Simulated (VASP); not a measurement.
Mg3Sb2, 5 atoms in the cell. It takes space group P-3m1 (No. 164, trigonal). The conventional cell has a = 4.594 Å, b = 4.594 Å, c = 7.711 Å, α = 90.00°, β = 90.00°, γ = 120.00°. Mg (site symmetry 3m) has 4 Sb at 2.86 to 3.08 Å and 6 Mg at 3.32 to 3.90 Å within 3.9 Å. Within 4.2 Å of Mg (site symmetry -3m) lie 6 Sb at 3.19 Å and 6 Mg at 3.90 Å. Within 3.8 Å of Sb (site symmetry 3m) lie 7 Mg at 2.86 to 3.19 Å.  This cell differs from its parent crystal: strain along c alone, the other axes held: +6.0 %, then relaxed in part.

| Item | Value |
| --- | --- |
| Program | VASP 6.6.1 |
| Task | single point |
| Functional | PBE |
| Potentials or basis | VASP PAW PBE potentials, release 64 (Mg, Sb) |
| Cutoff | 600 eV |
| k mesh | 12 × 12 × 6 |
| Occupations | gaussian, width 0.01 eV |
| Spin | no spin polarisation |
| Dipole correction | no |
| Further INCAR settings | ALGO = Normal; EDIFF = 1e-06; NBANDS = 16 |

Potentials or basis: VASP PAW PBE potentials, release 64 (Mg, Sb).

The run is started by

```console
$ cat potpaw_PBE.64/Mg/POTCAR potpaw_PBE.64/Sb/POTCAR > POTCAR
$ mpirun -np 1 vasp_std > vasp.out
```

Hardware: 1 thread of AMD EPYC 9755 128-Core Processor, on a shared host.

Q: How long does it take, and how much memory?

A: Wall time 6.1 min on 1 thread of AMD EPYC 9755 128-Core Processor (shared host), peak memory 0.46 GiB. Counts: scf iterations 12, k points 100.
